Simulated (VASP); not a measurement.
Input of a VASP 6.6.1 run:

INCAR

```
SYSTEM = PbSe
PREC = Accurate
ENCUT = 520
EDIFF = 1E-7
ISMEAR = 0
SIGMA = 0.05
LREAL = .False.
LASPH = .True.
NELM = 100
ALGO = Normal
ISIF = 2
LWAVE = .False.
LCHARG = .True.
GGA = PE
LELF = .True.
LVHAR = .True.
NBANDS = 28
```

File KPOINTS:

```
regular mesh
0
Gamma
  10 10 10
  0 0 0
```

File POSCAR:

```
PbSe
1.0
    0.0000000000     12.0007990000      3.1254420000
    3.1181510000      0.0000000000      3.1254420000
    3.1181510000     12.0007990000      0.0000000000
Pb Se
2 2
Direct
    0.1907300000      0.8052670000      0.1947330000
    0.8052670000      0.1907300000      0.8092700000
    0.6744230000      0.2955810000      0.7044190000
    0.2955810000      0.6744230000      0.3255770000
```

Potentials or basis: VASP PAW PBE potentials, release 64 (Pb_d, Se).

Launch:

```console
$ cat potpaw_PBE.64/Pb_d/POTCAR potpaw_PBE.64/Se/POTCAR > POTCAR
$ mpirun -np 1 vasp_std > vasp.out
```

Problem. What does it give for the band gap on the k mesh?

Solution. 1.40 eV.

Problem. Estimate the pressure.

Solution. 0.0 GPa.

Forces on the atoms (eV/Å):
```
Pb   0.000 -0.014 -0.021
Pb   0.000  0.014 -0.021
Se   0.000  0.011  0.021
Se   0.000 -0.011  0.021
```

Caveat: spin-orbit coupling is left out, which moves the levels of the heavy elements. A k mesh can miss the band edges.

The PBE single point behind this (4 atoms in its input) took 87 min on one MPI rank of virtual AMD Turin. The host was shared with other jobs.
